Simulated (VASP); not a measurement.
# Hf3Ta2F: relaxation of cell and atoms with PBE

Hf3Ta2F:

```
Hf Ta F
1.0
     2.96835    0.00000    0.00000
     0.00000    2.96835    0.00000
     0.00000    0.00000   12.80024
Hf Ta F
3 2 1
Direct
  0.50000 0.50000 0.14826
  0.50000 0.50000 0.50000
  0.50000 0.50000 0.85174
  0.00000 0.00000 0.31576
  0.00000 0.00000 0.68424
  0.00000 0.00000 0.00000
```

The cell was generated, and may not be a known phase.

```json
{
  "Program": "VASP 6.6.1",
  "Task": "relaxation of cell and atoms",
  "Functional": "PBE",
  "Potentials or basis": "VASP PAW PBE potentials, release 64 (Hf_pv, Ta_pv, F)",
  "Cutoff": "600 eV",
  "k mesh": "12 × 12 × 4",
  "Occupations": "gaussian, width 0.1 eV",
  "Spin": "no spin polarisation",
  "Dipole correction": "no",
  "Further INCAR settings": "ALGO = Normal; EDIFF = 1e-07; IBRION = 2; EDIFFG = -0.01; NSW = 100; ISIF = 3"
}
```

```yaml
Relaxed_volume: 18.81 Å³/atom
Relaxed_cell: a = 2.994 Å, b = 2.994 Å, c = 12.591 Å, α = 90.00°, β = 90.00°, γ = 90.00°
Space_group_after_relaxing_to_0.1_Å: P4/mmm (No. 123)
Energy_gained_by_relaxing: 2.2 meV/atom
Ionic_steps: 13
Pressure_after_relaxing: -0.1 GPa
Largest_force_after_relaxing: 0.004 eV/Å
Band_gap_on_the_k_mesh: zero (an odd number of electrons rules out a gap without spin polarisation)
```

Forces on the atoms (eV/Å):
```
Hf   0.000  0.000  0.004
Hf   0.000  0.000  0.000
Hf   0.000  0.000 -0.004
Ta   0.000  0.000  0.001
Ta   0.000  0.000 -0.001
F    0.000  0.000  0.000
```

Step by step:
| step | energy change (eV) | largest force (eV/Å) | pressure (GPa) | volume (Å³) |
| --- | --- | --- | --- | --- |
| 1 | 0.0000 | 0.1124 | -0.48 | 112.78 |
| 2 | -0.0065 | 0.0848 | 0.83 | 111.86 |
| 3 | -0.0065 | 0.0838 | 0.82 | 111.87 |
| 4 | -0.0114 | 0.0871 | 0.39 | 112.31 |
| 5 | -0.0124 | 0.0896 | 0.06 | 112.64 |
| 6 | -0.0129 | 0.0458 | -0.07 | 112.73 |
| 7 | -0.0129 | 0.0465 | -0.16 | 112.79 |
| 8 | -0.0131 | 0.0388 | 0.07 | 112.60 |
| 9 | -0.0131 | 0.0390 | 0.06 | 112.61 |
| 10 | -0.0133 | 0.0269 | 0.06 | 112.65 |
| 11 | -0.0135 | 0.0164 | 0.04 | 112.77 |
| 12 | -0.0135 | 0.0146 | 0.03 | 112.76 |
| 13 | -0.0135 | 0.0036 | -0.06 | 112.84 |

Final structure:
```
Hf Ta F
1.0
     2.99362    0.00000    0.00000
     0.00000    2.99362    0.00000
     0.00000    0.00000   12.59143
Hf Ta F
3 2 1
Cartesian
  1.4968 1.4968 1.8853
  1.4968 1.4968 6.2957
  1.4968 1.4968 10.7061
  2.9936 0.0000 3.9905
  0.0000 2.9936 8.6009
  0.0000 0.0000 12.5914
```

Levels at points of the mesh, in eV from the Fermi level:
| k point | band 25 | band 26 | band 27 | band 28 | band 29 | band 30 | band 31 | band 32 | band 33 | band 34 |
| --- | --- | --- | --- | --- | --- | --- | --- | --- | --- | --- |
| (0.00, 0.00, 0.00) | -2.77 | -2.53 | -1.26 | -0.56 | -0.38 | 0.13 | 0.69 | 1.27 | 1.27 | 1.69 |
| (0.50, 0.00, 0.00) | -0.62 | -0.59 | -0.36 | -0.35 | -0.25 | 0.00 | 0.07 | 0.44 | 0.96 | 1.21 |
| (0.50, 0.50, 0.00) | -2.27 | -2.20 | -1.88 | -1.88 | -0.33 | -0.33 | 1.13 | 1.52 | 1.52 | 3.04 |
| (0.00, 0.00, 0.50) | -2.75 | -2.56 | -1.20 | -0.65 | -0.57 | 0.17 | 1.01 | 1.27 | 1.27 | 1.32 |
| (0.50, 0.00, 0.50) | -0.80 | -0.59 | -0.30 | -0.28 | -0.19 | -0.18 | 0.37 | 0.50 | 0.93 | 1.12 |
| (0.50, 0.50, 0.50) | -2.53 | -1.99 | -1.99 | -1.68 | -0.18 | -0.18 | 1.35 | 1.35 | 1.48 | 2.84 |

Wall time 48 min on 1 thread of Intel Xeon 8259CL, with other jobs on the host, peak memory 0.53 GiB.

Caveat: spin-orbit coupling is left out, which moves the levels of the heavy elements.
